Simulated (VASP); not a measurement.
# BAs in VASP: single point with PBE+D3(BJ)

Aim: the single point of BAs with PBE+D3(BJ).

Everything below comes from runs of VASP 6.6.1. Logs are shortened: lines on timing, memory, paths and dates and some standing lists are left out, and cuts for length are marked.

## 1. The cell of the first run

The cell holds a slab with vacuum, 2 atoms: a = 3.343 Å, b = 3.343 Å, c = 21.320 Å, α = 90.00°, β = 90.00°, γ = 120.00°.

## 2. Single point, PBE+D3(BJ)

Input file INCAR:

```
PREC = Accurate
ENCUT = 420
EDIFF = 1E-6
ISMEAR = 0
SIGMA = 0.04
LREAL = False
LASPH = True
NELM = 120
ALGO = Normal
ISIF = 2
LWAVE = False
LCHARG = False
LDIPOL = True
IDIPOL = 3
DIPOL = 0.5 0.5 0.657
GGA = PE
IVDW = 12
NBANDS = 11
GGA_COMPAT = False
NELMDL = -8
```

Input file KPOINTS:

```
regular mesh
0
Gamma
  12 12 1
```

Input file POSCAR:

```
BAs
1.0
    3.3434424891      0.0000000000      0.0000000000
   -1.6717212445      2.8955061317      0.0000000000
    0.0000000000      0.0000000000     21.3200000000
B As
1 1
Direct
    0.3333333333      0.6666666667      0.6577029906
    0.6666666667      0.3333333333      0.6560737973
```

Potentials or basis: VASP PAW PBE potentials, release 64 (B, As).

Run with:

```sh
cat potpaw_PBE.64/B/POTCAR potpaw_PBE.64/As/POTCAR > POTCAR
mpirun -np 1 vasp_std > vasp.out
```

OUTCAR:

```text
PREC = Accurate
   ENCUT = 420
   EDIFF = 1E-6
   ISMEAR = 0
   LREAL = False
   LASPH = True
   NELM = 120
   ISIF = 2
   GGA = PE
   IVDW = 12
   NELMDL = -8
 IVDW          = 12

 ion  position               nearest neighbor table
   1  0.333  0.667  0.658-   2 1.93   2 1.93   2 1.93
   2  0.667  0.333  0.656-   1 1.93   1 1.93   1 1.93

  LATTYP: Found a hexagonal cell.
 ALAT       =     3.3434424891
 C/A-ratio  =     6.3766612016

  Lattice vectors:

 A1 = (   3.3434424891,   0.0000000000,   0.0000000000)
 A2 = (  -1.6717212445,   2.8955061317,   0.0000000000)
 A3 = (   0.0000000000,   0.0000000000,  21.3200000000)

Analysis of symmetry for initial positions (statically):
=====================================================================
 Subroutine PRICEL returns:
 Original cell was already a primitive cell.

 Routine SETGRP: Setting up the symmetry group for a
 hexagonal supercell.

 Subroutine GETGRP returns: Found  6 space group operations
 (whereof  6 operations were pure point group operations)
 out of a pool of 24 trial point group operations.

The static configuration has the point symmetry C_3v.

Analysis of symmetry for dynamics (positions and initial velocities):
=====================================================================
 Subroutine PRICEL returns:
 Original cell was already a primitive cell.

 Routine SETGRP: Setting up the symmetry group for a
 hexagonal supercell.

 Subroutine GETGRP returns: Found  6 space group operations
 (whereof  6 operations were pure point group operations)
 out of a pool of 24 trial point group operations.

The dynamic configuration has the point symmetry C_3v.

 Subroutine INISYM returns: Found  6 space group operations
 (whereof  6 operations are pure point group operations),
 and found     1 'primitive' translations

----------------------------------------------------------------------------------------

                                     Primitive cell

  volume of cell :     206.3980

  direct lattice vectors                    reciprocal lattice vectors
     3.343442489  0.000000000  0.000000000     0.299092927  0.172681382  0.000000000
    -1.671721245  2.895506132  0.000000000     0.000000000  0.345362764  0.000000000
     0.000000000  0.000000000 21.320000000     0.000000000  0.000000000  0.046904315

  length of vectors
     3.343442489  3.343442489 21.320000000     0.345362764  0.345362764  0.046904315

  position of ions in fractional coordinates (direct lattice)
     0.333333333  0.666666667  0.657702991
     0.666666667  0.333333333  0.656073797

  ion indices of the primitive-cell ions
   primitive index   ion index
                 1           1
                 2           2

----------------------------------------------------------------------------------------

 KPOINTS: regular mesh

Automatic generation of k-mesh.
 Grid dimensions read from file:
 generate k-points for:   12   12    1

 Generating k-lattice:

  Cartesian coordinates                     Fractional coordinates (reciprocal lattice)
     0.024924411  0.014390115  0.000000000     0.083333333  0.000000000  0.000000000
     0.000000000  0.028780230  0.000000000     0.000000000  0.083333333  0.000000000
     0.000000000  0.000000000  0.046904315     0.000000000  0.000000000  1.000000000

  Length of vectors
     0.028780230  0.028780230  0.046904315

  Shift w.r.t. Gamma in fractional coordinates (k-lattice)
     0.000000000  0.000000000  0.000000000

 Subroutine IBZKPT returns following result:
 ===========================================

 Found     19 irreducible k-points:

 Following reciprocal coordinates:
            Coordinates               Weight
  0.000000  0.000000  0.000000      1.000000
  0.083333  0.000000  0.000000      6.000000
  0.166667  0.000000  0.000000      6.000000
  0.250000  0.000000  0.000000      6.000000
  0.333333  0.000000  0.000000      6.000000
  0.416667  0.000000  0.000000      6.000000
[... 11 lines left out ...]
  0.333333  0.250000  0.000000     12.000000
  0.333333  0.333333  0.000000      2.000000
   k-points           NKPTS =     19   k-points in BZ     NKDIM =     19   number of bands    NBANDS=     11
   number of dos      NEDOS =    301   number of ions     NIONS =      2
   total plane-waves  NPLWV =  82944
   dimension x,y,z NGX =    24 NGY =   24 NGZ =  144
   dimension x,y,z NGXF=    48 NGYF=   48 NGZF=  288
   ions per type =               1   1
   NGX,Y,Z   is equivalent  to a cutoff of  11.93, 11.93, 11.23 a.u.
   NGXF,Y,Z  is equivalent  to a cutoff of  23.87, 23.87, 22.46 a.u.
 SYSTEM =  unknown system
   PREC   = accura    normal or accurate (medium, high low for compatibility)
   ISTART =      0    job   : 0-new  1-cont  2-samecut
   ICHARG =      2    charge: 1-file 2-atom 10-const
   ISPIN  =      1    spin polarized calculation?
   LNONCOLLINEAR =      F non collinear calculations
   LSORBIT =      F    spin-orbit coupling
   LASPH  =      T    aspherical Exc in radial PAW
   ENCUT  =  420.0 eV  30.87 Ry    5.56 a.u.   5.59  5.59 35.63*2*pi/ulx,y,z
   NELM   =    120;   NELMIN=  2; NELMDL= -8     # of ELM steps
   EDIFF  = 0.1E-05   stopping-criterion for ELM
   LREAL  =      F    real-space projection
   EDIFFG = 0.1E-04   stopping-criterion for IOM
   NSW    =      0    number of steps for IOM
   IBRION =     -1    ionic relax: 0-MD 1-quasi-New 2-CG
   NFREE  =      0    steps in history (QN), initial steepest desc. (CG)
   ISIF   =      2    stress and relaxation
   ISYM   =      2    0-nonsym 1-usesym 2-fastsym
   POTIM  = 0.5000    time-step for ionic-motion
   TEBEG  =    0.0;   TEEND  =   0.0 temperature during run
   PSTRESS=    0.0 pullay stress
   NELECT =       8.0000    total number of electrons
   NUPDOWN=      -1.0000    fix difference up-down
   EMIN   =  10.00;   EMAX   =-10.00  energy-range for DOS
   EFERMI =   0.00;   METHOD = LEGACY
   ISMEAR =     0;   SIGMA  =   0.04  broadening in eV -4-tet -1-fermi 0-gaus
   EFERMI_NEDOS =   21; number of points for ismear=-14 and -15
   IALGO  =     38    algorithm
   IMIX   =      4    mixing-type and parameters
     AMIX     =   0.40;   BMIX     =  1.00
     AMIX_MAG =   1.60;   BMIX_MAG =  1.00
  volume/ion in A,a.u.               =     103.20       696.42
  Fermi-wavevector in a.u.,A,eV,Ry     =   0.554034  1.046972  4.176356  0.306954
  Thomas-Fermi vector in A             =   1.587165
   LORBIT       =      0    0 simple, 1 ext, 2 COOP (PROOUT), +10 PAW based schemes
   GGA     = PE    functional components
   LHFCALC =     F    Hartree Fock is set to
   AEXX    =    0.0000 exact exchange contribution
   IVDW    =    12    specifies the selected vdW correction
   LEPSILON=     F    determine dielectric tensor
   LRPA    =     F    only Hartree local field effects (RPA)
 non-spin polarized calculation
 Gauss-broadening in eV      SIGMA  =   0.04
  energy-cutoff  :      420.00
  volume of cell :      206.40
 maximum number of plane-waves:      4083
 NGX is ok and might be reduce to    24
   NGX = 11   NGY = 11   NGZ = 71

 dipolmoment           0.000000      0.000000     -0.000000 electrons x Angstroem

 number of electron       8.0000001 magnetization

 dipolmoment           0.000000      0.000000      0.001684 electrons x Angstroem

 Free energy of the ion-electron system (eV)
  ---------------------------------------------------
  ext. energy  EPLUGINS =         0.00000000
  ---------------------------------------------------
  free energy    TOTEN  =       -10.62218588 eV

  energy without entropy =      -10.62218588  energy(sigma->0) =      -10.62218588

 E-fermi :  -3.2141     XC(G=0):  -2.0519

 val. band max:       -3.4461077176   @ k =   0.3333   0.3333   0.0000
 cond. band min:      -2.7216024428   @ k =   0.3333   0.3333   0.0000
 fundamental gap:      0.7245052748
 Fermi energy:        -3.2141417674

 k-point     1 :       0.0000    0.0000    0.0000
  band No.  band energies     occupation
      1     -17.4518      2.00000
      2      -7.5226      2.00000
      3      -4.9394      2.00000
      4      -4.9394      2.00000
      5       0.1158      0.00000
      6       0.7725      0.00000
      7       1.1539      0.00000
      8       1.4721      0.00000
      9       1.4952      0.00000
     10       1.4952      0.00000
     11       2.3406      0.00000

 k-point     2 :       0.0833    0.0000    0.0000
  band No.  band energies     occupation
      1     -17.3526      2.00000
      2      -7.4105      2.00000
      3      -5.5739      2.00000
      4      -5.1591      2.00000
      5       0.2356      0.00000
      6       0.8008      0.00000
      7       1.2744      0.00000
      8       1.5924      0.00000
      9       1.8782      0.00000
     10       1.9303      0.00000
     11       2.4589      0.00000

 k-point     3 :       0.1667    0.0000    0.0000
  band No.  band energies     occupation
      1     -17.0583      2.00000
      2      -7.0774      2.00000
      3      -6.9705      2.00000
      4      -5.6666      2.00000
      5       0.3895      0.00000
      6       0.6250      0.00000
      7       1.6280      0.00000
      8       1.9650      0.00000
      9       2.6806      0.00000
     10       2.9574      0.00000
     11       3.0782      0.00000
[... 197 lines left out ...]
 k-point    18 :       0.3333    0.2500    0.0000
  band No.  band energies     occupation
      1     -14.6175      2.00000
      2     -11.3718      2.00000
      3      -9.1975      2.00000
      4      -3.9653      2.00000
      5      -2.2278      0.00000
      6       2.6907      0.00000
      7       3.2425      0.00000
      8       4.3734      0.00000
      9       5.2492      0.00000
     10       5.8569      0.00000
     11       6.0684      0.00000

 k-point    19 :       0.3333    0.3333    0.0000
  band No.  band energies     occupation
      1     -14.4243      2.00000
      2     -11.4252      2.00000
      3      -9.5890      2.00000
      4      -3.4461      2.00000
      5      -2.7216      0.00000
      6       2.9363      0.00000
      7       3.3566      0.00000
      8       5.1203      0.00000
      9       5.8362      0.00000
     10       6.1955      0.00000
     11       6.7525      0.00000

------------------------ aborting loop because EDIFF is reached ----------------------------------------

 vacuum level on the upper side and lower side of the slab       (xc-potential included)        -0.123        -0.152

 Edisp (eV)   -0.26760

 E8    (eV) :    -0.1135

  FORCE on cell =-STRESS in cart. coord.  units (eV):
  Direction    XX          YY          ZZ          XY          YZ          ZX
  --------------------------------------------------------------------------------------
  -------------------------------------------------------------------------------------
  Total       1.18532     1.18532    -0.00798     0.00000     0.00000     0.00000
  in kB       9.20110     9.20110    -0.06193     0.00000     0.00000     0.00000
  external pressure =        6.11 kB  Pullay stress =        0.00 kB

 VOLUME and BASIS-vectors are now :
 -----------------------------------------------------------------------------
  energy-cutoff  :      420.00
  volume of cell :      206.40
      direct lattice vectors                 reciprocal lattice vectors
     3.343442489  0.000000000  0.000000000     0.299092927  0.172681382  0.000000000
    -1.671721245  2.895506132  0.000000000     0.000000000  0.345362764  0.000000000
     0.000000000  0.000000000 21.320000000     0.000000000  0.000000000  0.046904315

 POSITION                                       TOTAL-FORCE (eV/Angst)
 -----------------------------------------------------------------------------------
     -0.00000      1.93034     14.02223        -0.000000     -0.000000     -0.035202
      1.67172      0.96517     13.98749         0.000000      0.000000      0.035202
 -----------------------------------------------------------------------------------
    total drift:                                0.000000     -0.000000      0.000056

  FREE ENERGIE OF THE ION-ELECTRON SYSTEM (eV)
  ---------------------------------------------------
  free  energy   TOTEN  =       -10.8897862257 eV

  energy  without entropy=      -10.8897862257  energy(sigma->0) =      -10.88978623

 vacuum level on the upper side and lower side of the slab         1.281         1.250
```

Wall time 62 s (1 thread of Intel Xeon (Emerald Rapids), shared host); peak memory 0.28 GiB.

Results:

```yaml
Free_energy: -10.8898 eV
Largest_force: 0.035 eV/Å
Band_gap_on_the_k_mesh: 0.72 eV
Dispersion_energy_per_atom: -0.134 eV
```

Forces in eV/Å, atoms in the order of the input:
```
B    0.000  0.000 -0.035
As   0.000  0.000  0.035
```

Caveat: semilocal functionals underestimate gaps, and a narrow one can read as zero.
